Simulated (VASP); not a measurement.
Crystal: Ag.

```xyz
1
Lattice="0.0000 2.0427 2.0427 2.0427 0.0000 2.0427 2.0427 2.0427 0.0000" Properties=species:S:1:pos:R:3 pbc="T T T"
Ag    0.0000    0.0000    0.0000
```

| Item | Value |
| --- | --- |
| Program | VASP 6.6.1 |
| Task | relaxation of cell and atoms |
| Functional | PBEsol |
| Potentials or basis | VASP PAW PBE potentials, release 64 (Ag) |
| Cutoff | 500 eV |
| k mesh | 18 × 18 × 18 |
| Occupations | gaussian, width 0.1 eV |
| Spin | no spin polarisation |

At the start: pressure -2.7 GPa; volume 17.05 Å³/atom.

Where does the relaxation end?

Over 3 steps the energy falls by 3.6 meV/atom and the volume is 16.63 Å³/atom (-2.4 %); space group Fm-3m (No. 225, to 0.1 Å) before and after.

The path:
| step | energy change (eV) | largest force (eV/Å) | pressure (GPa) | volume (Å³) |
| --- | --- | --- | --- | --- |
| 1 | 0.0000 | 0.0000 | -2.72 | 17.05 |
| 2 | -0.0017 | 0.0000 | 2.19 | 16.34 |
| 3 | -0.0036 | 0.0000 | 0.00 | 16.63 |

Final structure:
```
Ag
1.0
     0.00000    2.02607    2.02607
     2.02607    0.00000    2.02607
     2.02607    2.02607    0.00000
Ag
1
Direct
  0.00000 0.00000 0.00000
```

Caveat: the PAW data sets were made with another functional, which shifts forces and pressure a little.

The PBEsol cell relaxation behind this took 50 s on one MPI rank of Intel Xeon 8481C. Command: `mpirun -np 1 vasp_std > vasp.out`. The host was shared with other jobs.
